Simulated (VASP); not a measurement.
# WCl: relaxation of cell and atoms with PBE

The system is WCl.

```
W Cl
1.0
     0.00000    2.89156    2.89156
     2.89156    0.00000    2.89156
     2.89156    2.89156    0.00000
W Cl
1 1
Direct
  0.25000 0.25000 0.25000
  0.00000 0.00000 0.00000
```

The cell was generated, and may not be a known phase.

- Program: VASP 6.6.1
- Task: relaxation of cell and atoms
- Functional: PBE
- Potentials or basis: VASP PAW PBE potentials, release 64 (W_sv, Cl)
- Cutoff: 500 eV
- k mesh: 6 × 6 × 6
- Occupations: gaussian, width 0.2 eV
- Spin: no spin polarisation
- Dipole correction: no
- Further INCAR settings: ALGO = Normal; EDIFF = 1e-07; IBRION = 2; EDIFFG = -0.08; NSW = 36; ISIF = 3

```
Relaxed volume                        : 19.20 Å³/atom
Relaxed cell                          : a = 3.787 Å, b = 3.787 Å, c = 3.787 Å, α = 60.00°, β = 60.00°, γ = 60.00°
Space group after relaxing (to 0.1 Å) : F-43m (No. 216)
Energy gained by relaxing             : 337.8 meV/atom
Ionic steps                           : 3
Pressure after relaxing               : -0.6 GPa
Band gap on the k mesh                : zero (an odd number of electrons rules out a gap without spin polarisation)
```

The path:
```csv
step,energy change (eV),largest force (eV/Å),pressure (GPa),volume (Å³)
1,0.0000,0.0000,-16.66,48.35
2,-0.2574,0.0000,28.89,32.81
3,-0.6757,0.0000,-0.63,38.40
```

Final structure:
```
CELL_PARAMETERS angstrom
0.00000 2.67777 2.67777
2.67777 0.00000 2.67777
2.67777 2.67777 0.00000
ATOMIC_POSITIONS crystal
W 0.25000 0.25000 0.25000
Cl 0.00000 0.00000 0.00000
```

Levels at points of the mesh, in eV from the Fermi level:
```tsv
k point	band 8	band 9	band 10	band 11	band 12	band 13
(0.00, 0.00, 0.00)	-8.23	-1.37	-0.87	-0.87	3.24	3.24
(0.50, 0.00, 0.00)	-7.87	-0.66	-0.42	-0.42	1.47	1.47
(0.50, 0.50, 0.00)	-7.36	-2.36	-1.02	0.58	0.70	0.70
```

Run time: 39 s on 1 thread of Intel Xeon 8481C, with other jobs on the host, peak memory 0.18 GiB.

Caveat: the volume moved by over 15 % at a fixed basis, so the end points are rough; spin-orbit coupling is left out, which moves the levels of the heavy elements; an odd number of electrons without spin polarisation forces a metal; a magnetic or distorted state may lie lower.
